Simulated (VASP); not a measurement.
# H24C7SO7 in VASP: further runs, part 2 of 2

VASP 6.6.1. The steps go on from the part before.

### Step 4. Single point, PBE+D3(BJ)

File INCAR:

```
PREC     = Accurate       # precision mode
ENCUT    = 1000           # plane-wave cutoff, eV
EDIFF    = 1E-6           # SCF threshold, eV
ISMEAR   = -1             # smearing method
SIGMA    = 0.05           # smearing width, eV
LREAL    = Auto         
LASPH    = T              # aspherical terms in the spheres
NELM     = 120            # most SCF steps
ALGO     = Normal         # electronic algorithm
ISIF     = 2              # what is computed and relaxed
LWAVE    = F              # write WAVECAR
LCHARG   = F              # write CHGCAR
GGA      = PE             # functional
IVDW     = 12             # dispersion correction
NBANDS   = 75             # bands
GGA_COMPAT= F
```

File KPOINTS:

```
regular mesh
0
Gamma
  1 1 1
```

File POSCAR:

```
H24C7SO7
1.0
    8.5748860000      0.0000000000      0.0000000000
    0.0000000000      8.5748860000      0.0000000000
    0.0000000000      0.0000000000      8.5748860000
O C S H
7 7 1 24
Direct
    0.2700560684      1.0875713100      0.2942779647
    0.9418317631      0.6055823949      0.9652373221
    0.8438013053      0.4509331086      0.4880647976
    0.3256603062      0.6674257827      0.9682227845
    0.4879481780      0.4910619220      0.1956527469
    0.7516484767      0.6281482926      0.2071397801
    0.1282466029      0.3605762222      1.0636876105
    0.3245757436      1.0012844486      0.3837018941
    0.9396859620      0.7426221177      0.8738891689
    1.0029521092      0.4179064305      0.5016043362
    0.3891247067      0.8162907355      0.9853542076
    0.4322856304      0.4502917007      0.3522379190
    0.7955324421      0.7723484604      0.2738462062
    0.0580998978      0.2285278195      0.9869985444
    0.3764131675      0.8657724429      0.4951086230
    0.8299119079      0.7340855610      0.8003838185
    1.0503929732      0.5794945845      0.9827186041
    0.9237907070      0.8538539171      0.9391495117
    1.0369467303      0.7367328265      0.7877305891
    1.0649587645      0.5283102306      0.5258962043
    0.8127571609      0.4338599953      0.3789787993
    1.0208532218      0.3340802432      0.5966260076
    1.0556991661      0.3594916597      0.3933813231
    0.4756331454      0.8311480759      0.8887231854
    0.3730895081      0.5988651044      1.0557108281
    0.2988844400      0.9066009741      0.9843162930
    0.4580702297      0.8353347205      1.0952915292
    0.3201208739      0.3918419440      0.3365059314
    0.5887308589      0.5482521867      0.2085275536
    0.5144908049      0.3771245472      0.4152358410
    0.4110491965      0.5566954476      0.4187694157
    0.7988677634      0.7602083573      0.4002852050
    0.8160574963      0.6089293782      0.1082813229
    0.9091666058      0.8034159288      0.2306036488
    0.7180736863      0.8688278771      0.2361780670
   -0.0643856956      0.2676770280      0.9636396332
    0.2382655583      0.3493807381      1.0369234063
    0.1134942202      0.2036178673      0.8755568296
    0.0482688633      0.1175875691      1.0533667736
```

The run is started by

```
$ cat potpaw_PBE.64/O_h/POTCAR potpaw_PBE.64/C_h/POTCAR potpaw_PBE.64/S/POTCAR potpaw_PBE.64/H_h/POTCAR > POTCAR
$ mpirun -np 1 vasp_gam > vasp.out
```

Wall time 4.4 min (1 thread of Intel Xeon Platinum 8259CL at 2.50GHz (Skylake/Cascade Lake), shared host); peak memory 1.2 GiB.

The run converged. Its results:

| Item | Value |
| --- | --- |
| Free energy | -203.7112 eV |
| Pressure | -0.4 GPa |
| Largest force | 2.445 eV/Å |
| Band gap on the k mesh | 3.58 eV |
| Dispersion energy per atom | -0.030 eV |

Forces on the atoms (eV/Å):
```
O    0.154  0.697 -0.255
O   -0.161  0.169  0.298
O   -1.162 -0.293 -0.806
O   -0.025 -1.776  1.681
O   -0.719 -0.464  0.754
O    0.400 -0.587 -0.870
O    0.701 -0.951 -0.245
C   -0.371 -1.222  0.312
C   -1.476 -0.018 -1.854
C    1.165 -0.597 -0.866
C    1.468  0.527 -0.026
C   -0.160  0.582 -1.271
C   -0.324  0.308 -0.323
C   -1.727  0.568 -0.041
S    0.207  0.509  0.008
H    0.721  0.107  0.424
H    0.374 -0.439  0.417
H    0.688 -0.351 -0.019
H   -0.193  0.588  0.603
H    0.293 -0.254  0.007
H    0.121  0.420  0.572
H    0.128  0.079  0.289
H   -0.525  0.748  0.863
H   -0.382  0.531  0.245
H   -0.500  0.787 -1.096
H   -0.120  0.144 -0.269
H   -0.419 -0.354 -0.364
H    0.013 -0.177  0.066
H   -0.004  0.055 -0.155
H    0.281 -0.279  0.080
H   -0.014  0.209  0.259
H   -0.080  0.094  0.222
H   -0.251  0.233  0.760
H    0.898  0.201 -0.010
H   -0.159 -0.201  0.273
H    0.539 -0.366 -0.071
H   -0.005  0.372  0.457
H    0.191 -0.033 -0.326
H    0.433  0.434  0.278
```

Stress tensor (GPa, compression positive):
```
 0.15  0.50  0.36
 0.50 -0.29 -0.36
 0.36 -0.36 -1.03
```

Levels at points of the mesh, in eV from the valence-band top:
| k point | band 47 | band 48 | band 49 | band 50 | band 51 | band 52 | band 53 | band 54 |
| --- | --- | --- | --- | --- | --- | --- | --- | --- |
| (0.00, 0.00, 0.00) | -0.68 | -0.32 | -0.09 | 0.00 | 3.58 | 3.80 | 4.42 | 5.37 |

Caveat: the k points lie up to 0.73 Å⁻¹ apart; the atoms stand as in a frame of molecular dynamics.

### Step 5. Single point, PBE+D3(BJ)

File INCAR:

```
SYSTEM = H24C7SO7
PREC = Accurate
ENCUT = 1000
EDIFF = 1E-6
ISMEAR = -1
SIGMA = 0.05
LREAL = Auto
LASPH = .TRUE.
NELM = 120
ALGO = Normal
ISIF = 2
LWAVE = .FALSE.
LCHARG = .FALSE.
GGA = PE
IVDW = 12
NBANDS = 75
GGA_COMPAT = .FALSE.
```

File KPOINTS:

```
Automatic mesh
0
G
  1 1 1
  0 0 0
```

File POSCAR:

```
H24C7SO7
1.0
    8.5748860000      0.0000000000      0.0000000000
    0.0000000000      8.5748860000      0.0000000000
    0.0000000000      0.0000000000      8.5748860000
O C S H
7 7 1 24
Direct
    0.2825926782      1.1047377190      0.3100682621
    0.9335284457      0.6113667284      0.9587999187
    0.8427983766      0.4321690108      0.5209282083
    0.3223366468      0.6693616685      0.9516161498
    0.4541051624      0.4700354034      0.1792676894
    0.7724884039      0.6298509391      0.2442831310
    0.0907883790      0.3718533401      1.0564805176
    0.3259868411      0.9948237213      0.3770778993
    0.9902289080      0.7199512623      0.8518713835
    1.0042349251      0.4418017919      0.5205666874
    0.3725880437      0.8203724224      0.9864737560
    0.4467697880      0.4433528329      0.3487626541
    0.7602783291      0.7873574063      0.2865460835
    0.0432542194      0.2315715917      0.9775640166
    0.4036555122      0.8585420261      0.4750150614
    0.8894462270      0.7441381728      0.7688032237
    1.0217045451      0.5392141656      0.9793716208
    1.0201301802      0.8276494871      0.9179947115
    1.0982769917      0.6987148284      0.7905411221
    1.0576117280      0.5316222280      0.5959146279
    0.8015033669      0.5271440343      0.4724610916
    1.0435474011      0.3364942694      0.5783633742
    1.0604222610      0.4557844851      0.4005301062
    0.4511546859      0.8703672562      0.8975512911
    0.3356779320      0.6139440221      1.0460663850
    0.2740794455      0.9011898234      0.9845961801
    0.4271077190      0.8164540030      1.1045511276
    0.3212520843      0.4524258398      0.3840984008
    0.5660133557      0.4848927438      0.1556872010
    0.4778955662      0.3246340534      0.3738358737
    0.5208115886      0.5201351948      0.4146177570
    0.6936651986      0.7949493439      0.3944892095
    0.8337370316      0.6261890829      0.1500311491
    0.8703555942      0.8415738705      0.3120857817
    0.6900733141      0.8542270999      0.2024749950
   -0.0389392932      0.2665224937      0.8773877577
    0.2051339225      0.3701506935      1.0450984421
    0.1349289075      0.1663812207      0.9227877782
   -0.0194404917      0.1625560970      1.0656118344
```

The run is started by

```
$ cat potpaw_PBE.64/O_h/POTCAR potpaw_PBE.64/C_h/POTCAR potpaw_PBE.64/S/POTCAR potpaw_PBE.64/H_h/POTCAR > POTCAR
$ mpirun -np 1 vasp_gam > vasp.out
```

It took 4.1 min on 1 thread of AMD EPYC 7R13 (Zen 3), shared host; peak memory 1.2 GiB.

It converged, with:

```yaml
Free_energy: -203.2481 eV
Pressure: 0.4 GPa
Largest_force: 2.871 eV/Å
Band_gap_on_the_k_mesh: 3.47 eV
Dispersion_energy_per_atom: -0.030 eV
```

Forces on the atoms (eV/Å):
```
O   -0.440 -0.032 -0.325
O    0.678 -1.092  0.247
O   -1.065  0.673 -0.084
O   -0.307  0.015 -1.494
O    0.458  0.069  0.897
O   -0.378 -0.509  0.600
O    1.752 -0.427 -0.422
C    1.070 -0.640  0.968
C   -1.640  2.329 -0.358
C    1.600  0.153 -0.446
C    0.299  0.688  0.472
C   -1.531 -0.204 -1.114
C   -1.110  0.241  0.233
C   -2.298  0.890 -0.644
S   -0.875  0.670 -0.541
H    1.064  0.098  0.415
H   -0.558 -0.281  0.396
H   -0.335  0.218 -0.336
H    0.239 -0.960 -0.297
H   -0.405  0.476 -0.065
H    0.162 -0.448 -0.159
H    0.366 -0.719 -0.243
H   -0.612 -0.348  0.822
H    0.341 -0.430  0.124
H    0.371 -1.199  1.129
H   -0.396  0.286  0.384
H   -0.003  0.563 -0.560
H    0.729  0.318 -0.229
H   -0.551  0.100  0.137
H    0.452 -0.748  0.136
H    0.309  0.624  0.221
H   -0.128 -0.140  0.318
H    0.615 -0.199 -0.985
H    0.882  0.427 -0.190
H    0.269  0.213 -0.219
H    0.575 -0.432  1.099
H   -0.450  0.400  0.472
H    0.868 -0.353  0.003
H   -0.017 -0.291 -0.360
```

Stress tensor (GPa, compression positive):
```
 0.11 -0.14 -0.27
-0.14  1.81  0.25
-0.27  0.25 -0.82
```

Levels at points of the mesh, in eV from the valence-band top:
| k point | band 48 | band 49 | band 50 | band 51 | band 52 | band 53 |
| --- | --- | --- | --- | --- | --- | --- |
| (0.00, 0.00, 0.00) | -0.38 | -0.16 | 0.00 | 3.47 | 3.62 | 4.34 |

Caveat: the k points lie up to 0.73 Å⁻¹ apart.

### Step 6. Overview

| cell | gap on the mesh (eV) | pressure (GPa) | largest force (eV/Å) |
| --- | --- | --- | --- |
| as given, atomic positions A | 3.80 | 0.3 | 2.21 |
| as given, atomic positions B | 3.73 | -0.1 | 1.76 |
| as given, atomic positions C | 3.58 | -0.4 | 2.45 |
| as given, atomic positions D | 3.47 | 0.4 | 2.87 |

Alike in all rows: task single point; level PBE+D3(BJ); potentials or basis VASP PAW PBE potentials, release 64 (O_h, C_h, S, H_h); no spin polarisation; k mesh 1 × 1 × 1; cutoff (eV) 1000; smearing fermi-dirac 0.05 eV.

Caveats: all runs use coarse meshes; the atoms stand as in a frame of molecular dynamics (at least some runs).

Absolute energies hang on the potentials; compare differences alone.
